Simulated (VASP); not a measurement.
# Ti14PN16 (a cell with a defect) in VASP: relaxation of the atoms with PBE

Aim: the relaxation of the atoms of Ti14PN16 (a cell with a defect) with PBE.

Everything below comes from runs of VASP 6.6.1. Logs are shortened: lines on timing, memory, paths and dates and some standing lists are left out, and cuts for length are marked.

## (1) The cell of the first run

The cell holds a defect, 31 atoms: a = 7.355 Å, b = 7.355 Å, c = 7.355 Å, α = 109.47°, β = 109.47°, γ = 109.47°.

## (2) Relaxation of the atoms, PBE

INCAR reads:

```
SYSTEM = Ti14PN16
  PREC = Accurate
  ENCUT = 520
  EDIFF = 1E-7
  ISMEAR = 1
  SIGMA = 0.1
  LREAL = Auto
  LASPH = .True.
  NELM = 120
  ALGO = Normal
  ISIF = 2
  LWAVE = .False.
  LCHARG = .False.
  GGA = PE
  IBRION = 2
  NSW = 90
  EDIFFG = -0.02
  GGA_COMPAT = .False.
  NELMIN = 4
```

KPOINTS reads:

```
Automatic mesh
0
Gamma
  1 1 1
  0 0 0
```

POSCAR reads:

```
Ti14PN16
1.0
   -4.2465873400      4.2465873400      4.2465873400
    4.2465873400     -4.2465873400      4.2465873400
    4.2465873400      4.2465873400     -4.2465873400
P Ti N
1 14 16
Direct
    0.2500000000      0.5000000000      0.2500000000
    0.0000000000      0.2500000000      0.7500000000
    0.0099348100      0.4970586200      0.4872246000
    0.0034885500      0.7475655500      0.2491679500
    0.2411060500     -0.0101143900      0.7488677400
    0.2500000000      0.2500000000      0.5000000000
    0.2493815500      0.7474175800      0.0037517200
    0.4945924100     -0.0102717900      0.4947597200
    0.5000000000      0.2500000000      0.2500000000
    0.4870816000      0.4966954400      0.0097014000
    0.4986617700      0.7478077400      0.7441121200
    0.7490696700     -0.0098031600      0.2412210400
    0.7500000000      0.2500000000      0.0000000000
    0.7625830600      0.5250423300      0.7624383700
    0.7436968300      0.7476491300      0.4982903800
    0.0001604100      0.0002837600      0.5001294600
    0.0000000000      0.2500000000      0.2500000000
    0.0000000000      0.5000000000      0.0000000000
   -0.0004335000      0.7402345800      0.7405996600
    0.2500000000      0.0000000000      0.2500000000
    0.2500000000      0.2500000000      0.0000000000
    0.2492600600      0.4984376100      0.7492478100
    0.2520838500      0.7568095800      0.5046607500
    0.5001421900      0.0002669000      0.0001358200
    0.4980954500      0.2486845700      0.7506446300
    0.5000000000      0.5000000000      0.5000000000
    0.5047404600      0.7568502300      0.2520615400
    0.7500000000      0.0000000000      0.7500000000
    0.7506602200      0.2486737200      0.4980767600
    0.7492775100      0.4984429100      0.2492452600
    0.7406082300      0.7402058300     -0.0004544500
```

Potentials or basis: VASP PAW PBE potentials, release 64 (P, Ti_sv, N).

Run with:

```console
cat potpaw_PBE.64/P/POTCAR potpaw_PBE.64/Ti_sv/POTCAR potpaw_PBE.64/N/POTCAR > POTCAR
mpirun -np 1 vasp_gam > vasp.out
```

OUTCAR:

```text
SYSTEM = Ti14PN16
   PREC = Accurate
   ENCUT = 520
   EDIFF = 1E-7
   ISMEAR = 1
   LREAL = Auto
   LASPH = .True.
   NELM = 120
   ISIF = 2
   GGA = PE
   IBRION = 2
   NSW = 90
   EDIFFG = -0.02
   NELMIN = 4

 ion  position               nearest neighbor table
   1  0.250  0.500  0.250-  17 2.12  18 2.12  21 2.12  26 2.12  23 2.16  27 2.16   3 2.87  10 2.87

   2  0.000  0.250  0.750-  22 2.12  16 2.12  29 2.12  18 2.12  28 2.12  21 2.12
   3  0.010  0.497  0.487-  17 2.02  23 2.06  22 2.13  30 2.13  19 2.15  29 2.20   1 2.87
   4  0.003  0.748  0.249-  18 2.09  23 2.10  20 2.12  30 2.14  31 2.15  16 2.15
   5  0.241  0.990  0.749-  19 2.05  23 2.08  24 2.12  16 2.13  21 2.13  25 2.18
   6  0.250  0.250  0.500-  22 2.12  16 2.12  20 2.12  17 2.12  26 2.12  25 2.12
   7  0.249  0.747  0.004-  18 2.09  27 2.10  20 2.12  22 2.14  19 2.15  24 2.15
   8  0.495  0.990  0.495-  23 2.06  27 2.06  20 2.12  28 2.13  25 2.17  29 2.17
   9  0.500  0.250  0.250-  30 2.12  24 2.12  20 2.12  26 2.12  21 2.12  29 2.12
  10  0.487  0.497  0.010-  21 2.01  27 2.06  30 2.13  22 2.13  31 2.16  25 2.20   1 2.87
  11  0.499  0.748  0.744-  26 2.09  23 2.10  28 2.11  22 2.14  31 2.15  24 2.15
  12  0.749  0.990  0.241-  31 2.05  27 2.08  16 2.12  24 2.13  17 2.13  29 2.18
  13  0.750  0.250  0.000-  30 2.12  24 2.12  25 2.12  18 2.12  28 2.12  17 2.12
  14  0.763  0.525  0.762-  19 2.02  31 2.02  26 2.13  18 2.13  29 2.25  25 2.25
  15  0.744  0.748  0.498-  26 2.09  27 2.10  28 2.11  30 2.14  19 2.15  16 2.15
  16  0.000  0.000  0.500-   6 2.12   2 2.12  12 2.12   5 2.13   4 2.15  15 2.15
  17  0.000  0.250  0.250-   3 2.02   1 2.12   6 2.12  13 2.12  12 2.13
  18  0.000  0.500  0.000-   7 2.09   4 2.09   1 2.12   2 2.12  13 2.12  14 2.13
  19  1.000  0.740  0.741-  14 2.02   5 2.05  15 2.15   7 2.15   3 2.15
  20  0.250  0.000  0.250-   4 2.12   7 2.12   8 2.12   6 2.12   9 2.12
  21  0.250  0.250  0.000-  10 2.01   2 2.12   9 2.12   1 2.12   5 2.13
  22  0.249  0.498  0.749-   6 2.12   2 2.12   3 2.13  10 2.13   7 2.14  11 2.14
  23  0.252  0.757  0.505-   8 2.06   3 2.06   5 2.08   4 2.10  11 2.10   1 2.16
  24  0.500  0.000  0.000-  13 2.12   9 2.12   5 2.12  12 2.13  11 2.15   7 2.15
  25  0.498  0.249  0.751-  13 2.12   6 2.12   8 2.17   5 2.18  10 2.20  14 2.25
  26  0.500  0.500  0.500-  15 2.09  11 2.09   9 2.12   1 2.12   6 2.12  14 2.13
  27  0.505  0.757  0.252-   8 2.06  10 2.06  12 2.08   7 2.10  15 2.10   1 2.16
  28  0.750  0.000  0.750-  11 2.11  15 2.11  13 2.12   2 2.12   8 2.13
  29  0.751  0.249  0.498-   2 2.12   9 2.12   8 2.17  12 2.18   3 2.20  14 2.25
  30  0.749  0.498  0.249-  13 2.12   9 2.12  10 2.13   3 2.13   4 2.14  15 2.14
  31  0.741  0.740  1.000-  14 2.02  12 2.05  11 2.15   4 2.15  10 2.16

  LATTYP: Found a body centered cubic cell.
 ALAT       =     8.4931746800

  Lattice vectors:

 A1 = (  -4.2465873400,   4.2465873400,   4.2465873400)
 A2 = (   4.2465873400,  -4.2465873400,   4.2465873400)
 A3 = (   4.2465873400,   4.2465873400,  -4.2465873400)

Analysis of symmetry for initial positions (statically):
=====================================================================
 Subroutine PRICEL returns:
 Original cell was already a primitive cell.

 Routine SETGRP: Setting up the symmetry group for a
 body centered cubic supercell.

 Subroutine GETGRP returns: Found  1 space group operations
 (whereof  1 operations were pure point group operations)
 out of a pool of 48 trial point group operations.

The static configuration has the point symmetry C_1 .

Analysis of symmetry for dynamics (positions and initial velocities):
=====================================================================
 Subroutine PRICEL returns:
 Original cell was already a primitive cell.

 Routine SETGRP: Setting up the symmetry group for a
 body centered cubic supercell.

 Subroutine GETGRP returns: Found  1 space group operations
 (whereof  1 operations were pure point group operations)
 out of a pool of 48 trial point group operations.

The dynamic configuration has the point symmetry C_1 .

 Subroutine INISYM returns: Found  1 space group operations
 (whereof  1 operations are pure point group operations),
 and found     1 'primitive' translations

----------------------------------------------------------------------------------------

                                     Primitive cell

  volume of cell :     306.3234

  direct lattice vectors                    reciprocal lattice vectors
    -4.246587340  4.246587340  4.246587340     0.000000000  0.117741603  0.117741603
     4.246587340 -4.246587340  4.246587340     0.117741603  0.000000000  0.117741603
     4.246587340  4.246587340 -4.246587340     0.117741603  0.117741603  0.000000000

  length of vectors
[... 92 lines left out ...]

 Found      1 irreducible k-points:

 Following reciprocal coordinates:
            Coordinates               Weight
  0.000000  0.000000  0.000000      1.000000
   k-points           NKPTS =      1   k-points in BZ     NKDIM =      1   number of bands    NBANDS=    151
   number of dos      NEDOS =    301   number of ions     NIONS =     31
   total plane-waves  NPLWV = 175616
   dimension x,y,z NGX =    56 NGY =   56 NGZ =   56
   dimension x,y,z NGXF=   112 NGYF=  112 NGZF=  112
   ions per type =               1  14  16
   NGX,Y,Z   is equivalent  to a cutoff of  12.66, 12.66, 12.66 a.u.
   NGXF,Y,Z  is equivalent  to a cutoff of  25.31, 25.31, 25.31 a.u.
 SYSTEM =  Ti14PN16
   PREC   = accura    normal or accurate (medium, high low for compatibility)
   ISTART =      0    job   : 0-new  1-cont  2-samecut
   ICHARG =      2    charge: 1-file 2-atom 10-const
   ISPIN  =      1    spin polarized calculation?
   LNONCOLLINEAR =      F non collinear calculations
   LSORBIT =      F    spin-orbit coupling
   LASPH  =      T    aspherical Exc in radial PAW
   ENCUT  =  520.0 eV  38.22 Ry    6.18 a.u.  13.68 13.68 13.68*2*pi/ulx,y,z
   NELM   =    120;   NELMIN=  4; NELMDL= -5     # of ELM steps
   EDIFF  = 0.1E-06   stopping-criterion for ELM
   LREAL  =      T    real-space projection
   EDIFFG = -.2E-01   stopping-criterion for IOM
   NSW    =     90    number of steps for IOM
   IBRION =      2    ionic relax: 0-MD 1-quasi-New 2-CG
   NFREE  =      1    steps in history (QN), initial steepest desc. (CG)
   ISIF   =      2    stress and relaxation
   ISYM   =      2    0-nonsym 1-usesym 2-fastsym
   POTIM  = 0.5000    time-step for ionic-motion
   TEBEG  =    0.0;   TEEND  =   0.0 temperature during run
   PSTRESS=    0.0 pullay stress
   NELECT =     253.0000    total number of electrons
   NUPDOWN=      -1.0000    fix difference up-down
   EMIN   =  10.00;   EMAX   =-10.00  energy-range for DOS
   EFERMI =   0.00;   METHOD = LEGACY
   ISMEAR =     1;   SIGMA  =   0.10  broadening in eV -4-tet -1-fermi 0-gaus
   EFERMI_NEDOS =   21; number of points for ismear=-14 and -15
   IALGO  =     38    algorithm
   IMIX   =      4    mixing-type and parameters
     AMIX     =   0.40;   BMIX     =  1.00
     AMIX_MAG =   1.60;   BMIX_MAG =  1.00
  volume/ion in A,a.u.               =       9.88        66.68
  Fermi-wavevector in a.u.,A,eV,Ry     =   1.535990  2.902599 32.099737  2.359264
  Thomas-Fermi vector in A             =   2.642701
   LORBIT       =      0    0 simple, 1 ext, 2 COOP (PROOUT), +10 PAW based schemes
   GGA     = PE    functional components
   LHFCALC =     F    Hartree Fock is set to
   AEXX    =    0.0000 exact exchange contribution
   IVDW    =     0    specifies the selected vdW correction
   LEPSILON=     F    determine dielectric tensor
   LRPA    =     F    only Hartree local field effects (RPA)
 conjugate gradient relaxation of ions
 non-spin polarized calculation
 Methfessel and Paxton  Order N= 1 SIGMA  =   0.10
  energy-cutoff  :      520.00
  volume of cell :      306.32
 maximum number of plane-waves:      4124
 NGX is ok and might be reduce to    54
   NGX = 27   NGY = 27   NGZ = 27

--------------------------------------- Ionic step        1  -------------------------------------------

 number of electron     253.0000043 magnetization

 Free energy of the ion-electron system (eV)
  ---------------------------------------------------
  ext. energy  EPLUGINS =         0.00000000
  ---------------------------------------------------
  free energy    TOTEN  =      -294.24205772 eV

  energy without entropy =     -294.21634901  energy(sigma->0) =     -294.23348815

------------------------ aborting loop because EDIFF is reached ----------------------------------------

  FORCE on cell =-STRESS in cart. coord.  units (eV):
  Direction    XX          YY          ZZ          XY          YZ          ZX
  --------------------------------------------------------------------------------------
  -------------------------------------------------------------------------------------
  Total       -0.8626633     -6.4326555     -0.8272136     -0.0101963     -0.0095981      0.6026448
  in kB       -4.5120274    -33.6450134     -4.3266130     -0.0533304     -0.0502014      3.1520408
  external PRESSURE =     -14.1612179 kB  Pullay stress =       0.0000000 kB
[... 176 lines left out ...]
  FREE ENERGIE OF THE ION-ELECTRON SYSTEM (eV)
  ---------------------------------------------------
  free  energy   TOTEN  =      -295.3276853391 eV

  energy  without entropy=     -295.3064278443  energy(sigma->0) =     -295.32059951

[... ionic steps 4 to 17 ...]

--------------------------------------- Ionic step       18  -------------------------------------------

 number of electron     253.0000016 magnetization

------------------------ aborting loop because EDIFF is reached ----------------------------------------
[... 125 lines left out ...]
--------------------------------------- Ionic step       20  -------------------------------------------

 number of electron     253.0000016 magnetization

 Free energy of the ion-electron system (eV)
  ---------------------------------------------------
  ext. energy  EPLUGINS =         0.00000000
  ---------------------------------------------------
  free energy    TOTEN  =      -295.99498837 eV

  energy without entropy =     -295.96700621  energy(sigma->0) =     -295.98566098

 E-fermi :  10.3687     XC(G=0): -12.6566

 val. band max:       10.0937018791   @ k =   0.0000   0.0000   0.0000
 cond. band min:      10.3687688546   @ k =   0.0000   0.0000   0.0000
 fundamental gap:      0.2750669756
 Fermi energy:        10.3687236042

 k-point     1 :       0.0000    0.0000    0.0000
  band No.  band energies     occupation
      1     -47.6590      2.00000
      2     -47.6277      2.00000
      3     -47.6256      2.00000
      4     -47.6178      2.00000
      5     -47.6067      2.00000
      6     -47.5983      2.00000
[... 130 lines left out ...]
    137      11.5219     -0.00000
    138      11.5322     -0.00000
 [bands above 138 left out]

------------------------ aborting loop because EDIFF is reached ----------------------------------------

  FORCE on cell =-STRESS in cart. coord.  units (eV):
  Direction    XX          YY          ZZ          XY          YZ          ZX
  --------------------------------------------------------------------------------------
  -------------------------------------------------------------------------------------
  Total       -2.9397779      0.0135687     -2.9352240     -0.0006149     -0.0019782      2.4920102
  in kB      -15.3760554      0.0709690    -15.3522366     -0.0032162     -0.0103466     13.0340753
  external PRESSURE =     -10.2191076 kB  Pullay stress =       0.0000000 kB
[... 46 lines left out ...]
  FREE ENERGIE OF THE ION-ELECTRON SYSTEM (eV)
  ---------------------------------------------------
  free  energy   TOTEN  =      -295.9949883698 eV

  energy  without entropy=     -295.9670062146  energy(sigma->0) =     -295.98566098

 reached required accuracy - stopping structural energy minimisation
```

It took 49 min on 1 thread of Oxide Virtual Turin-like, shared host; peak memory 0.43 GiB.

Results:

| Property | Result |
| --- | --- |
| Free energy | -295.9950 eV |
| Energy gained by relaxing | 56.5 meV/atom |
| Ionic steps | 20 |
| Pressure after relaxing | -1.0 GPa |
| Largest force after relaxing | 0.013 eV/Å |
| Band gap on the k mesh | zero (an odd number of electrons rules out a gap without spin polarisation) |

Forces on the atoms (eV/Å):
```
P   -0.003  0.000 -0.003
Ti   0.004 -0.002 -0.002
Ti   0.003  0.001 -0.004
Ti   0.003 -0.002 -0.007
Ti   0.002  0.000 -0.003
Ti  -0.001  0.003  0.005
Ti  -0.006  0.001  0.004
Ti   0.009  0.001  0.009
Ti   0.004  0.002 -0.001
Ti  -0.002  0.000  0.002
Ti   0.003  0.000 -0.009
Ti  -0.003 -0.001  0.000
Ti  -0.002 -0.001  0.005
Ti  -0.003  0.000 -0.001
Ti  -0.006  0.000  0.003
N   -0.003  0.000 -0.003
N   -0.003  0.000  0.001
N    0.000 -0.001  0.000
N   -0.005  0.000 -0.005
N    0.004 -0.004  0.004
N    0.000  0.000 -0.002
N   -0.002  0.000 -0.001
N    0.006  0.000  0.004
N   -0.003  0.000 -0.003
N    0.001  0.000  0.003
N    0.000  0.001  0.000
N    0.003  0.000  0.006
N    0.004  0.004  0.004
N    0.003  0.000  0.002
N   -0.002  0.000 -0.002
N   -0.005  0.000 -0.004
```

The path:
| step | energy change (eV) | largest force (eV/Å) | pressure (GPa) |
| --- | --- | --- | --- |
| 1 | 0.0000 | 2.4787 | -1.42 |
| 2 | -1.0715 | 1.0960 | -2.17 |
| 3 | -1.0856 | 1.2610 | -2.21 |
| 4 | -1.2756 | 1.2342 | -2.54 |
| 5 | -1.4063 | 1.0379 | -2.72 |
| 6 | -1.5061 | 0.7598 | -2.54 |
| 7 | -1.5307 | 0.7881 | -2.30 |
| 8 | -1.6239 | 0.5405 | -2.17 |
| 9 | -1.6662 | 0.4551 | -1.93 |
| 10 | -1.7037 | 0.2884 | -1.77 |
| 11 | -1.7304 | 0.2074 | -1.45 |
| 12 | -1.7444 | 0.1366 | -1.24 |
| 13 | -1.7465 | 0.1308 | -1.13 |
| 14 | -1.7507 | 0.0753 | -1.10 |
| 15 | -1.7515 | 0.0531 | -1.07 |
| 16 | -1.7525 | 0.0308 | -1.05 |
| 17 | -1.7526 | 0.0315 | -1.05 |
| 18 | -1.7528 | 0.0277 | -1.04 |
| 19 | -1.7528 | 0.0230 | -1.03 |
| 20 | -1.7529 | 0.0126 | -1.02 |

Final structure:
```
CELL_PARAMETERS angstrom
-4.24659 4.24659 4.24659
4.24659 -4.24659 4.24659
4.24659 4.24659 -4.24659
ATOMIC_POSITIONS crystal
P 0.21065 0.42126 0.21063
Ti 0.98475 0.24506 0.73609
Ti 0.00916 0.51072 0.50157
Ti 0.00131 0.75310 0.24687
Ti 0.24059 0.00400 0.76340
Ti 0.26029 0.24502 0.50892
Ti 0.24690 0.75312 0.00132
Ti 0.48792 0.97587 0.48794
Ti 0.50897 0.24505 0.26030
Ti 0.50157 0.51070 0.00913
Ti 0.50625 0.75311 0.75181
Ti 0.76343 0.00401 0.24059
Ti 0.73609 0.24503 0.98473
Ti 0.75556 0.51112 0.75556
Ti 0.75180 0.75312 0.50621
N 0.00122 0.00241 0.50121
N 0.00874 0.25754 0.24880
N 0.00112 0.50090 0.00111
N 0.99833 0.74417 0.74584
N 0.25663 0.00066 0.25662
N 0.24881 0.25754 0.00874
N 0.25030 0.50058 0.75029
N 0.25082 0.76048 0.50968
N 0.50121 0.00241 0.00120
N 0.49977 0.25207 0.75230
N 0.49979 0.50090 0.49978
N 0.50968 0.76049 0.25081
N 0.74405 0.00066 0.74404
N 0.75232 0.25207 0.49976
N 0.75030 0.50058 0.25029
N 0.74586 0.74417 0.99833
```

Caveat: the k points lie up to 1.05 Å⁻¹ apart, too coarse for converged energies and pressures of a metal; an odd number of electrons without spin polarisation forces a metal; a magnetic or distorted state may lie lower.

The gap in the log of VASP goes by the Fermi energy; the results here count the filled bands.